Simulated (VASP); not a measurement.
# BiTe (Immm) in VASP: further runs, part 2 of 2

VASP 6.6.1. The steps go on from the part before.

**4. Single point, LDA (strain -0.0100 x Voigt [0, 0, 0, 1, 0, 0])**

File INCAR:

```
  ALGO = Normal
  EDIFF = 1E-6
  ENCUT = 520
  ISIF = 2
  ISMEAR = 1
  LASPH = T
  LCHARG = T
  LELF = T
  LREAL = F
  LVHAR = T
  LWAVE = F
  NBANDS = 18
  NELM = 60
  PREC = Accurate
  SIGMA = 0.02
```

File KPOINTS:

```
k-points
0
Gamma
  14 14 14
```

File POSCAR:

```
BiTe
1.0
    0.0000000000      3.2188250000      3.2188250000
    3.2350000000     -0.0161750000      3.2350000000
    3.2350000000      3.2350000000     -0.0161750000
Bi Te
1 1
Direct
    0.0000000000      0.0000000000      0.0000000000
    0.5000000000      0.5000000000      0.5000000000
```

Potentials or basis: VASP PAW LDA potentials, release 64 (Bi_d, Te).

The run is started by

```sh
> cat potpaw_LDA.64/Bi_d/POTCAR potpaw_LDA.64/Te/POTCAR > POTCAR
> mpirun -np 1 vasp_std > vasp.out
```

OUTCAR:

```text
EDIFF = 1E-6
   ENCUT = 520
   ISIF = 2
   ISMEAR = 1
   LASPH = T
   LREAL = F
   NELM = 60
   PREC = Accurate

 ion  position               nearest neighbor table
   1  0.000  0.000  0.000-   2 3.23   2 3.23   2 3.24   2 3.24   2 3.24   2 3.24
   2  0.500  0.500  0.500-   1 3.23   1 3.23   1 3.24   1 3.24   1 3.24   1 3.24

  LATTYP: Found a body centered orthorhombic cell.
 ALAT       =     4.5521059699
 B/A-ratio  =     1.0100502513
 C/A-ratio  =     1.4213201632

  Lattice vectors:

 A1 = (  -3.2350000000,   0.0161750000,  -3.2350000000)
 A2 = (  -3.2350000000,  -0.0161750000,   3.2350000000)
 A3 = (   3.2350000000,   3.2350000000,  -0.0161750000)

Analysis of symmetry for initial positions (statically):
=====================================================================
 Subroutine PRICEL returns:
 Original cell was already a primitive cell.

 Routine SETGRP: Setting up the symmetry group for a
 body centered orthorhombic supercell.

 Subroutine GETGRP returns: Found  8 space group operations
 (whereof  8 operations were pure point group operations)
 out of a pool of  8 trial point group operations.

The static configuration has the point symmetry D_2h.

Analysis of symmetry for dynamics (positions and initial velocities):
=====================================================================
 Subroutine PRICEL returns:
 Original cell was already a primitive cell.

 Routine SETGRP: Setting up the symmetry group for a
 body centered orthorhombic supercell.

 Subroutine GETGRP returns: Found  8 space group operations
 (whereof  8 operations were pure point group operations)
 out of a pool of  8 trial point group operations.

The dynamic configuration has the point symmetry D_2h.

 Subroutine INISYM returns: Found  8 space group operations
 (whereof  8 operations are pure point group operations),
 and found     1 'primitive' translations

[... 111 lines left out ...]
   IALGO  =     38    algorithm
   IMIX   =      4    mixing-type and parameters
     AMIX     =   0.40;   BMIX     =  1.00
     AMIX_MAG =   1.60;   BMIX_MAG =  1.00
  volume/ion in A,a.u.               =      33.85       228.46
  Fermi-wavevector in a.u.,A,eV,Ry     =   1.108155  2.094110 16.708063  1.228008
  Thomas-Fermi vector in A             =   2.244679
   LORBIT       =      0    0 simple, 1 ext, 2 COOP (PROOUT), +10 PAW based schemes
   GGA     = CA    functional components
   LHFCALC =     F    Hartree Fock is set to
   AEXX    =    0.0000 exact exchange contribution
   IVDW    =     0    specifies the selected vdW correction
   LEPSILON=     F    determine dielectric tensor
   LRPA    =     F    only Hartree local field effects (RPA)
 non-spin polarized calculation
 Methfessel and Paxton  Order N= 1 SIGMA  =   0.02
  energy-cutoff  :      520.00
  volume of cell :       67.71
 maximum number of plane-waves:      1847
 NGX is ok and might be reduce to    36

 number of electron      21.0000001 magnetization

 Free energy of the ion-electron system (eV)
  ---------------------------------------------------
  ext. energy  EPLUGINS =         0.00000000
  ---------------------------------------------------
  free energy    TOTEN  =        -8.48709246 eV

  energy without entropy =       -8.48714094  energy(sigma->0) =       -8.48710862

 E-fermi :   6.4526     XC(G=0):  -9.6758

 val. band max:        6.4482315159   @ k =   0.4286   0.1429   0.0714
 cond. band min:       6.4585078553   @ k =   0.0000   0.5000   0.0714
 fundamental gap:      0.0102763393
 Fermi energy:         6.4525715065

 k-point     1 :       0.0000    0.0000    0.0000
  band No.  band energies     occupation
      1     -16.6385      2.00000
      2     -16.6372      2.00000
      3     -16.6311      2.00000
      4     -16.6309      2.00000
      5     -16.6301      2.00000
      6      -7.0952      2.00000
[... 481 lines left out ...]
      5     -16.6289      2.00000
      6      -6.9300      2.00000
[... 10 lines left out ...]
     17      13.0972      0.00000
     18      13.4916      0.00000

 [... further k-points ...]

------------------------ aborting loop because EDIFF is reached ----------------------------------------

  FORCE on cell =-STRESS in cart. coord.  units (eV):
  Direction    XX          YY          ZZ          XY          YZ          ZX
  --------------------------------------------------------------------------------------
  -------------------------------------------------------------------------------------
  Total       -1.1759576     -1.1677869     -1.1677869      0.0000000     -0.0097713      0.0000000
  in kB      -27.8266063    -27.6332639    -27.6332639      0.0000000     -0.2312178      0.0000000
  external PRESSURE =     -27.6977114 kB  Pullay stress =       0.0000000 kB

 VOLUME and BASIS-vectors are now :
 -----------------------------------------------------------------------------
  energy-cutoff  :      520.00
  volume of cell :       67.71
      direct lattice vectors                 reciprocal lattice vectors
     0.000000000  3.218825000  3.218825000    -0.154559505  0.155336186  0.155336186
     3.235000000 -0.016175000  3.235000000     0.154559505 -0.153790553  0.153790553
     3.235000000  3.235000000 -0.016175000     0.154559505  0.153790553 -0.153790553

 POSITION                                       TOTAL-FORCE (eV/Angst)
 -----------------------------------------------------------------------------------
      0.00000      0.00000      0.00000        -0.000000      0.000000     -0.000000
      3.23500      3.21882      3.21883         0.000000     -0.000000      0.000000
 -----------------------------------------------------------------------------------
    total drift:                               -0.000000      0.000000      0.000000

  FREE ENERGIE OF THE ION-ELECTRON SYSTEM (eV)
  ---------------------------------------------------
  free  energy   TOTEN  =        -8.4870924630 eV

  energy  without entropy=       -8.4871409432  energy(sigma->0) =       -8.48710862
```

stdout:

```text
POSCAR found type information on POSCAR BiTe
 POSCAR found :  2 types and       2 ions
 scaLAPACK will be used
 LDA part: xc-table for (Slater(with rela. corr.)+CA(PZ))
 , standard interpolation
 POSCAR, INCAR and KPOINTS ok, starting setup
 FFT: planning ... GRIDC
 FFT: planning ... GRID_SOFT
 FFT: planning ... GRID
 WAVECAR not read
 entering main loop
```

Run time: 3.9 min. Hardware: 1 thread of AMD EPYC 9R45 (Zen 5), shared host; peak memory 0.56 GiB.

Results:

| Property | Result |
| --- | --- |
| Free energy | -8.4871 eV |
| Pressure | -2.8 GPa |
| Band gap on the k mesh | zero (an odd number of electrons rules out a gap without spin polarisation) |

Levels at points of the mesh, in eV from the Fermi level:
```tsv
k point	band 7	band 8	band 9	band 10	band 11	band 12	band 13	band 14
(0.00, 0.00, 0.00)	-8.19	-2.59	-2.54	-2.50	2.09	2.10	2.12	4.61
(0.50, 0.00, 0.00)	-11.27	-1.93	-1.91	-1.62	-0.91	-0.69	-0.66	7.27
(0.00, 0.50, 0.00)	-11.29	-1.90	-1.87	-1.58	-0.86	-0.64	-0.62	7.24
(0.50, 0.50, 0.00)	-9.99	-5.66	-4.01	-4.01	2.22	3.53	3.53	4.88
(0.00, 0.50, 0.50)	-9.99	-5.66	-4.06	-3.96	2.22	3.51	3.55	4.88
```

Caveat: the cell differs from its parent crystal (strain -0.0100 x Voigt [0, 0, 0, 1, 0, 0]); spin-orbit coupling is left out, which moves the levels of the heavy elements; an odd number of electrons without spin polarisation forces a metal; a magnetic or distorted state may lie lower.

**5. The runs side by side**

```tsv
cell	gap on the mesh (eV)	pressure (GPa)
a = 4.529, b = 4.575, c = 4.575 Å, angles 60.7, 60.3, 60.3°, 2 atoms	none	-2.8
a = 4.609, b = 4.575, c = 4.575 Å, angles 59.5, 59.8, 59.8°, 2 atoms	none	-2.8
a = 4.552, b = 4.575, c = 4.575 Å, angles 60.3, 60.2, 60.2°, 2 atoms	none	-2.8
```

Alike in all rows: task single point; level LDA; potentials or basis VASP PAW LDA potentials, release 64 (Bi_d, Te); no spin polarisation; k mesh 14 × 14 × 14; cutoff (eV) 520; smearing methfessel-paxton 0.02 eV.

Caveats: spin-orbit coupling is left out, which moves the levels of the heavy elements; an odd number of electrons without spin polarisation forces a metal; a magnetic or distorted state may lie lower.

Total energies depend on the potentials used, so only differences within one code and one set of settings carry meaning.
